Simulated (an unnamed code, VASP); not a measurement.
## Two plane-wave programs on Hf

```xyz
1
Lattice="-1.7929 1.7929 1.7929 1.7929 -1.7929 1.7929 1.7929 1.7929 -1.7929" Properties=species:S:1:pos:R:3 pbc="T T T"
Hf    0.0000    0.0000    0.0000
```

Alike in both runs: task single point; functional HSE06; k mesh 6 × 6 × 6; occupations fermi-dirac, width 0.05 eV; no spin polarisation.

```csv
,VASP,unnamed code
version,VASP 6.6.1,unnamed code
potentials or method,"VASP PAW PBE potentials, release 64 (Hf_pv)",unnamed-code PAW
plane-wave cutoff (eV),520,420
valence electrons in the cell,10,26
```

VASP gave:

| Item | Value |
| --- | --- |
| gap on the k mesh at the Fermi level (eV) | none |
| pressure (GPa) | -2.0 |

What did the unnamed code give for the same quantities?

gap on the k mesh at the Fermi level (eV): none; pressure (GPa): -0.1.

A gap of «none» marks a metal or a gap that the smearing closes. VASP's potentials hold 10 valence electrons a cell and the unnamed code's 26, so a difference there can come from the potentials and not from the codes.

The k mesh is coarse, so the values compare programs but aren't converged. Spin-orbit coupling is off throughout.

Cost of the runs:

|  | VASP | unnamed code |
| --- | --- | --- |
| wall time | not given | 16 s |
| run on | 1 core | 2 threads |
| processor | Intel Xeon Platinum 8375C (Ice Lake) | AMD EPYC 7R13 (Zen 3) |
| GPUs | none | 1 NVIDIA H100 GPU |
| launch command | `mpirun -np 1 vasp_std > vasp.out` | not recorded |

Each time is that of a single run on a shared host, so it is rough. A time includes anything else that the run computed. The unnamed code was a development build.
